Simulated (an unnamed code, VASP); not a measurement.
**FeIBr: VASP beside the unnamed code**

```
Fe Br I
1.0
     3.73419    0.00000    0.00000
    -1.86710    3.23390    0.00000
     0.00000    0.00000   30.04008
Fe Br I
1 1 1
Direct
  0.00000 0.00000 0.30062
  0.33333 0.66667 0.34506
  0.66667 0.33333 0.25312
```

Alike in both runs: task single point; functional PBE; k mesh 12 × 12 × 1; no spin polarisation.

|  | VASP | unnamed code |
| --- | --- | --- |
| version | VASP 6.6.1 | unnamed code |
| potentials or method | VASP PAW PBE potentials, release 64 (Fe, Br, I) | plane waves, PAW |
| plane-wave cutoff (eV) | 520 | 420 |
| occupations | gaussian, width 0.01 eV | fixed |
| valence electrons in the cell | 22 | 40 |

The unnamed code gave:

* gap on the k mesh at the Fermi level (eV): 0.68
* rms of the force components (eV/Å): 0.175

Question: Which values does VASP return?

Answer: gap on the k mesh at the Fermi level (eV): 0.68; rms of the force components (eV/Å): 0.173.

Atom by atom the forces differ by 0.004 eV/Å (rms over components). VASP's potentials hold 22 valence electrons a cell and the unnamed code's 40, so a difference there can come from the potentials and not from the codes.

Spin-orbit coupling is off throughout.

Time and hardware:

|  | VASP | unnamed code |
| --- | --- | --- |
| wall time | not given | 9.9 s |
| run on | 1 core | 2 threads |
| processor | Intel Xeon Platinum 8259CL (Skylake/Cascade Lake) | Arm Neoverse V2 |
| launch command | `mpirun -np 1 vasp_std > vasp.out` | `dft run input.yaml --threads 2 --pin off --max-ram 2764MiB --backend cpu --events-out ev --progress --plain --runs-dir out` |

Each time is that of a single run on a host shared with other jobs, which can slow it. A run may also have computed things that aren't shown. The unnamed code was a development build. These times show the scale of the cost.
